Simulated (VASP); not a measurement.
Input of a VASP 6.6.1 run:

The input INCAR:

```
SYSTEM = KOs3
PREC     = Accurate       ! precision mode
ENCUT    = 600            ! plane-wave cutoff, eV
EDIFF    = 1E-7           ! SCF threshold, eV
ISMEAR   = 0              ! smearing method
SIGMA    = 0.1            ! smearing width, eV
LREAL    = .False.        ! projectors in reciprocal space
LASPH    = .True.         ! aspherical terms in the spheres
NELM     = 80             ! most SCF steps
ALGO     = Fast           ! electronic algorithm
ISIF     = 3              ! what is computed and relaxed
LWAVE    = .False.        ! write WAVECAR
LCHARG   = .False.        ! write CHGCAR
GGA      = PE             ! functional
IBRION   = 2              ! ionic algorithm
NSW      = 90             ! ionic steps
EDIFFG   = -0.04          ! ionic threshold
```

Contents of KPOINTS:

```
regular mesh
0
Gamma
  6 6 6
  0 0 0
```

The input POSCAR:

```
KOs3
1.0
   -2.0493782475      2.0493782475      4.5778319295
    2.0493782475     -2.0493782475      4.5778319295
    2.0493782475      2.0493782475     -4.5778319295
K Os
1 3
Direct
    0.0000000000      0.0000000000      0.0000000000
    0.5000000000      0.5000000000      0.0000000000
    0.2500000000      0.7500000000      0.5000000000
    0.7500000000      0.2500000000      0.5000000000
```

Potentials or basis: VASP PAW PBE potentials, release 64 (K_sv, Os).

Run with:

```sh
$ cat potpaw_PBE.64/K_sv/POTCAR potpaw_PBE.64/Os/POTCAR > POTCAR
$ mpirun -np 1 vasp_std > vasp.out
```

Problem. What does it give for the relaxed cell?

Solution. a = 4.513 Å, b = 4.513 Å, c = 4.513 Å, α = 120.02°, β = 120.02°, γ = 89.97°.

Problem. Estimate the space group after relaxing (to 0.1 Å).

Solution. Fm-3m (No. 225).

Final structure:
```
CELL_PARAMETERS angstrom
-2.25601 2.25601 3.19207
2.25601 -2.25601 3.19207
2.25601 2.25601 -3.19207
ATOMIC_POSITIONS crystal
K 0.00000 0.00000 0.00000
Os 0.50000 0.50000 0.00000
Os 0.25000 0.75000 0.50000
Os 0.75000 0.25000 0.50000
```

The PBE cell relaxation behind this (4 atoms in its input) needed 26 min of wall time on one MPI rank of Intel Xeon 6975P-C (Granite Rapids). The host was shared with other jobs, which can slow a run.
